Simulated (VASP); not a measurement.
# PbSe in VASP: a series of runs

The runs below take PbSe through single point, with PBE.

Program: VASP 6.6.1. These are calculated values, not measurements. Logs are shortened: lines on timing, memory, paths and dates and some standing lists are left out, and cuts for length are marked.

**1. The cell of the first run**

It takes space group Cmc2_1 (No. 36, orthorhombic). Conventional cell: a = 4.295 Å, b = 7.344 Å, c = 8.138 Å, α = 90.00°, β = 90.00°, γ = 90.00°. Within 3.8 Å of Pb (site symmetry m) lie 6 Se at 2.91 to 3.52 Å. Se (site symmetry m) has 6 Pb at 2.91 to 3.52 Å within 3.8 Å.

**2. Single point, PBE**

Input file INCAR:

```
PREC = Accurate
ENCUT = 520
EDIFF = 1E-7
ISMEAR = 0
SIGMA = 0.1
LREAL = False
LASPH = True
NELM = 80
ALGO = Normal
ISIF = 2
LWAVE = False
LCHARG = False
GGA = PE
NBANDS = 28
```

Input file KPOINTS:

```
Automatic mesh
0
Gamma
  6 6 2
```

Input file POSCAR:

```
PbSe
1.0
    2.1474180095     -3.6718020920      0.0000000000
    2.1474180095      3.6718020920      0.0000000000
    0.0000000000      0.0000000000      8.1376426679
Pb Se
2 2
Direct
    0.8356840147      0.1643159853      0.7214621458
    0.1643159853      0.8356840147      0.2214621458
    0.4985411555      0.5014588445      0.0283874379
    0.5014588445      0.4985411555      0.5283874379
```

Potentials or basis: VASP PAW PBE potentials, release 64 (Pb_d, Se).

Run with:

```console
> cat potpaw_PBE.64/Pb_d/POTCAR potpaw_PBE.64/Se/POTCAR > POTCAR
> mpirun -np 1 vasp_std > vasp.out
```

OUTCAR:

```text
PREC = Accurate
   ENCUT = 520
   EDIFF = 1E-7
   ISMEAR = 0
   LREAL = False
   LASPH = True
   NELM = 80
   ISIF = 2
   GGA = PE

 ion  position               nearest neighbor table
   1  0.836  0.164  0.721-   4 2.91   4 2.93   4 2.93
   2  0.164  0.836  0.221-   3 2.91   3 2.93   3 2.93
   3  0.499  0.501  0.028-   2 2.91   2 2.93   2 2.93
   4  0.501  0.499  0.528-   1 2.91   1 2.93   1 2.93

  LATTYP: Found a base centered orthorhombic cell.
 ALAT       =     4.2948360190
 B/A-ratio  =     1.7098683516
 C/A-ratio  =     1.8947504938

  Lattice vectors:

 A1 = (   2.1474180095,  -3.6718020920,   0.0000000000)
 A2 = (   2.1474180095,   3.6718020920,   0.0000000000)
 A3 = (   0.0000000000,   0.0000000000,   8.1376426679)

Analysis of symmetry for initial positions (statically):
=====================================================================
 Subroutine PRICEL returns:
 Original cell was already a primitive cell.

 Routine SETGRP: Setting up the symmetry group for a
 base centered orthorhombic supercell.

 Subroutine GETGRP returns: Found  4 space group operations
 (whereof  2 operations were pure point group operations)
 out of a pool of  8 trial point group operations.

The static configuration has the point symmetry C_1h.
 The point group associated with its full space group is C_2v.

Analysis of symmetry for dynamics (positions and initial velocities):
=====================================================================
 Subroutine PRICEL returns:
 Original cell was already a primitive cell.

 Routine SETGRP: Setting up the symmetry group for a
 base centered orthorhombic supercell.

 Subroutine GETGRP returns: Found  4 space group operations
 (whereof  2 operations were pure point group operations)
 out of a pool of  8 trial point group operations.

The dynamic configuration has the point symmetry C_1h.
 The point group associated with its full space group is C_2v.

 Subroutine INISYM returns: Found  4 space group operations
 (whereof  2 operations are pure point group operations),
 and found     1 'primitive' translations

----------------------------------------------------------------------------------------

                                     Primitive cell

  volume of cell :     128.3289

  direct lattice vectors                    reciprocal lattice vectors
     2.147418009 -3.671802092  0.000000000     0.232837760 -0.136172917  0.000000000
     2.147418009  3.671802092  0.000000000     0.232837760  0.136172917  0.000000000
     0.000000000  0.000000000  8.137642668     0.000000000  0.000000000  0.122885710

  length of vectors
     4.253649575  4.253649575  8.137642668     0.269734102  0.269734102  0.122885710

  position of ions in fractional coordinates (direct lattice)
     0.835684015  0.164315985  0.721462146
     0.164315985  0.835684015  0.221462146
     0.498541155  0.501458845  0.028387438
     0.501458845  0.498541155  0.528387438

  ion indices of the primitive-cell ions
   primitive index   ion index
                 1           1
                 2           2
                 3           3
                 4           4

----------------------------------------------------------------------------------------

 KPOINTS: Automatic mesh

Automatic generation of k-mesh.
 Grid dimensions read from file:
 generate k-points for:    6    6    2

 Generating k-lattice:

  Cartesian coordinates                     Fractional coordinates (reciprocal lattice)
     0.038806293 -0.022695486  0.000000000     0.166666667  0.000000000  0.000000000
     0.038806293  0.022695486  0.000000000     0.000000000  0.166666667  0.000000000
     0.000000000  0.000000000  0.061442855     0.000000000  0.000000000  0.500000000

  Length of vectors
     0.044955684  0.044955684  0.061442855

  Shift w.r.t. Gamma in fractional coordinates (k-lattice)
     0.000000000  0.000000000  0.000000000

 Subroutine IBZKPT returns following result:
 ===========================================

 Found     26 irreducible k-points:

 Following reciprocal coordinates:
            Coordinates               Weight
  0.000000  0.000000  0.000000      1.000000
  0.166667  0.000000  0.000000      4.000000
  0.333333  0.000000  0.000000      4.000000
  0.500000  0.000000  0.000000      2.000000
  0.166667  0.166667  0.000000      2.000000
  0.333333  0.166667  0.000000      4.000000
[... 16 lines left out ...]
  0.333333  0.333333  0.500000      2.000000
  0.500000  0.333333  0.500000      4.000000
 [... further k-points ...]
   k-points           NKPTS =     26   k-points in BZ     NKDIM =     26   number of bands    NBANDS=     28
   number of dos      NEDOS =    301   number of ions     NIONS =      4
   total plane-waves  NPLWV =  65536
   dimension x,y,z NGX =    32 NGY =   32 NGZ =   64
   dimension x,y,z NGXF=    64 NGYF=   64 NGZF=  128
   ions per type =               2   2
   NGX,Y,Z   is equivalent  to a cutoff of  12.51, 12.51, 13.07 a.u.
   NGXF,Y,Z  is equivalent  to a cutoff of  25.01, 25.01, 26.15 a.u.
 SYSTEM =  unknown system
   PREC   = accura    normal or accurate (medium, high low for compatibility)
   ISTART =      0    job   : 0-new  1-cont  2-samecut
   ICHARG =      2    charge: 1-file 2-atom 10-const
   ISPIN  =      1    spin polarized calculation?
   LNONCOLLINEAR =      F non collinear calculations
   LSORBIT =      F    spin-orbit coupling
   LASPH  =      T    aspherical Exc in radial PAW
   ENCUT  =  520.0 eV  38.22 Ry    6.18 a.u.   7.91  7.91 15.13*2*pi/ulx,y,z
   NELM   =     80;   NELMIN=  2; NELMDL= -5     # of ELM steps
   EDIFF  = 0.1E-06   stopping-criterion for ELM
   LREAL  =      F    real-space projection
   EDIFFG = 0.1E-05   stopping-criterion for IOM
   NSW    =      0    number of steps for IOM
   IBRION =     -1    ionic relax: 0-MD 1-quasi-New 2-CG
   NFREE  =      0    steps in history (QN), initial steepest desc. (CG)
   ISIF   =      2    stress and relaxation
   ISYM   =      2    0-nonsym 1-usesym 2-fastsym
   POTIM  = 0.5000    time-step for ionic-motion
   TEBEG  =    0.0;   TEEND  =   0.0 temperature during run
   PSTRESS=    0.0 pullay stress
   NELECT =      40.0000    total number of electrons
   NUPDOWN=      -1.0000    fix difference up-down
   EMIN   =  10.00;   EMAX   =-10.00  energy-range for DOS
   EFERMI =   0.00;   METHOD = LEGACY
   ISMEAR =     0;   SIGMA  =   0.10  broadening in eV -4-tet -1-fermi 0-gaus
   EFERMI_NEDOS =   21; number of points for ismear=-14 and -15
   IALGO  =     38    algorithm
   IMIX   =      4    mixing-type and parameters
     AMIX     =   0.40;   BMIX     =  1.00
     AMIX_MAG =   1.60;   BMIX_MAG =  1.00
  volume/ion in A,a.u.               =      32.08       216.50
  Fermi-wavevector in a.u.,A,eV,Ry     =   1.109992  2.097581 16.763509  1.232083
  Thomas-Fermi vector in A             =   2.246539
   LORBIT       =      0    0 simple, 1 ext, 2 COOP (PROOUT), +10 PAW based schemes
   GGA     = PE    functional components
   LHFCALC =     F    Hartree Fock is set to
   AEXX    =    0.0000 exact exchange contribution
   IVDW    =     0    specifies the selected vdW correction
   LEPSILON=     F    determine dielectric tensor
   LRPA    =     F    only Hartree local field effects (RPA)
 non-spin polarized calculation
 Gauss-broadening in eV      SIGMA  =   0.10
  energy-cutoff  :      520.00
  volume of cell :      128.33
 maximum number of plane-waves:      3498
   NGX = 15   NGY = 15   NGZ = 31

 number of electron      40.0000004 magnetization

 Free energy of the ion-electron system (eV)
  ---------------------------------------------------
  ext. energy  EPLUGINS =         0.00000000
  ---------------------------------------------------
  free energy    TOTEN  =       -16.05846977 eV

  energy without entropy =      -16.05846977  energy(sigma->0) =      -16.05846977

 E-fermi :   3.9281     XC(G=0):  -8.9571

 val. band max:        3.4659892353   @ k =   0.0000   0.0000   0.0000
 cond. band min:       4.3988777890   @ k =   0.5000   0.5000   0.0000
 fundamental gap:      0.9328885538
 Fermi energy:         3.9280783001

 k-point     1 :       0.0000    0.0000    0.0000
  band No.  band energies     occupation
      1     -12.8403      2.00000
      2     -12.8375      2.00000
      3     -12.8368      2.00000
      4     -12.8337      2.00000
      5     -12.8051      2.00000
      6     -12.8005      2.00000
[... 20 lines left out ...]
     27      10.5371      0.00000
     28      10.9493      0.00000

 k-point     2 :       0.1667    0.0000    0.0000
  band No.  band energies     occupation
      1     -12.8501      2.00000
      2     -12.8474      2.00000
      3     -12.8280      2.00000
      4     -12.8256      2.00000
      5     -12.8001      2.00000
      6     -12.7972      2.00000
[... 20 lines left out ...]
     27      10.0850      0.00000
     28      10.9300      0.00000

 k-point     3 :       0.3333    0.0000    0.0000
  band No.  band energies     occupation
      1     -12.8757      2.00000
      2     -12.8715      2.00000
      3     -12.8145      2.00000
      4     -12.8133      2.00000
      5     -12.8089      2.00000
      6     -12.8025      2.00000
[... 20 lines left out ...]
     27      10.1548      0.00000
     28      10.8855      0.00000

 k-point     4 :       0.5000    0.0000    0.0000
  band No.  band energies     occupation
      1     -12.8908      2.00000
      2     -12.8829      2.00000
      3     -12.8188      2.00000
      4     -12.8126      2.00000
      5     -12.8064      2.00000
      6     -12.8022      2.00000
[... 578 lines left out ...]
     27      10.8712      0.00000
     28      10.8712      0.00000

 k-point    23 :       0.3333    0.3333    0.5000
  band No.  band energies     occupation
      1     -12.8772      2.00000
      2     -12.8772      2.00000
      3     -12.8178      2.00000
      4     -12.8178      2.00000
      5     -12.7992      2.00000
      6     -12.7992      2.00000
[... 20 lines left out ...]
     27      11.1104      0.00000
     28      11.1104      0.00000

 k-point    24 :       0.5000    0.3333    0.5000
  band No.  band energies     occupation
      1     -12.8783      2.00000
      2     -12.8783      2.00000
      3     -12.8140      2.00000
      4     -12.8140      2.00000
      5     -12.8099      2.00000
      6     -12.8099      2.00000
[... 20 lines left out ...]
     27      10.9904      0.00000
     28      10.9904      0.00000

 [... further k-points ...]

------------------------ aborting loop because EDIFF is reached ----------------------------------------

  FORCE on cell =-STRESS in cart. coord.  units (eV):
  Direction    XX          YY          ZZ          XY          YZ          ZX
  --------------------------------------------------------------------------------------
  -------------------------------------------------------------------------------------
  Total       -0.1714337      0.0507257      0.0136607      0.0000000      0.0000000      0.0000000
  in kB       -2.1403375      0.6333070      0.1705526      0.0000000      0.0000000      0.0000000
  external PRESSURE =      -0.4454926 kB  Pullay stress =       0.0000000 kB

 VOLUME and BASIS-vectors are now :
 -----------------------------------------------------------------------------
  energy-cutoff  :      520.00
  volume of cell :      128.33
      direct lattice vectors                 reciprocal lattice vectors
     2.147418009 -3.671802092  0.000000000     0.232837760 -0.136172917  0.000000000
     2.147418009  3.671802092  0.000000000     0.232837760  0.136172917  0.000000000
     0.000000000  0.000000000  8.137642668     0.000000000  0.000000000  0.122885710

 POSITION                                       TOTAL-FORCE (eV/Angst)
 -----------------------------------------------------------------------------------
      2.14742     -2.46513      5.87100         0.000000     -0.000741      0.067890
      2.14742      2.46513      1.80218         0.000000      0.000741      0.067890
      2.14742      0.01071      0.23101         0.000000     -0.009874     -0.067890
      2.14742     -0.01071      4.29983         0.000000      0.009874     -0.067890
 -----------------------------------------------------------------------------------
    total drift:                               -0.000000     -0.000000     -0.001023

  FREE ENERGIE OF THE ION-ELECTRON SYSTEM (eV)
  ---------------------------------------------------
  free  energy   TOTEN  =       -16.0584697720 eV

  energy  without entropy=      -16.0584697720  energy(sigma->0) =      -16.05846977
```

Wall time 46 s (1 thread of Intel Xeon 6975P-C (Granite Rapids), shared host); peak memory 0.27 GiB.

Results:

- Free energy: -16.0585 eV
- Pressure: 0.0 GPa
- Largest force: 0.069 eV/Å
- Band gap on the k mesh: 0.93 eV (least direct gap 0.96 eV)

Forces in eV/Å, atoms in the order of the input:
```
Pb   0.000 -0.001  0.068
Pb   0.000  0.001  0.068
Se   0.000 -0.010 -0.068
Se   0.000  0.010 -0.068
```

Stress tensor (GPa, compression positive):
```
-0.21  0.00  0.00
 0.00  0.06  0.00
 0.00  0.00  0.02
```

Caveat: spin-orbit coupling is left out, which moves the levels of the heavy elements.

(Part 1 of 2 ends here.)
